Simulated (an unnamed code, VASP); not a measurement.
## Two plane-wave programs on Mn

```
Mn
1.0
     2.49678    0.00000    0.00000
    -1.24839    2.16227    0.00000
     0.00000    0.00000    8.05907
Mn
4
Cartesian
  1.2484 2.1623 0.0000
  2.4968 0.0000 4.0295
  0.0000 1.4415 2.0148
  1.2484 0.7208 6.0443
```

Alike in both runs: functional revPBE; k mesh 14 × 14 × 4; occupations fermi-dirac, width 0.1 eV; no spin polarisation.

The unnamed code relaxed the structure, and its values are those at the end. VASP's run is a single point on that final structure, the one shown.

|  | VASP | unnamed code |
| --- | --- | --- |
| version | VASP 6.6.1 | unnamed code |
| potentials or method | VASP PAW PBE potentials, release 64 (Mn_pv) | plane waves (420 eV) with PAW, scalar-relativistic |
| plane-wave cutoff (eV) | 520 | 420 |
| valence electrons in the cell | 52 | 60 |

|  | VASP | unnamed code | unnamed code less VASP |
| --- | --- | --- | --- |
| pressure (GPa) | 0.0 | 0.0 | +0.03 |

VASP's potentials were made for PBE, not for revPBE. With one functional, cell and mesh, what is left measures potentials, basis and numerics. VASP's potentials hold 52 valence electrons a cell and the unnamed code's 60, so a difference there can come from the potentials and not from the codes.

Cost of the runs:

|  | unnamed code | VASP |
| --- | --- | --- |
| wall time | 15 s | not given |
| run on | 2 threads | 1 core |
| processor | Intel Xeon 6975P-C (Granite Rapids) | Intel Xeon 6975P-C (Granite Rapids) |
| launch command | not recorded | `mpirun -np 1 vasp_std > vasp.out` |

Each run was timed once on a shared host, so it is rough. The unnamed code's time covers its whole relaxation, of 6 steps. The unnamed code was a development build.
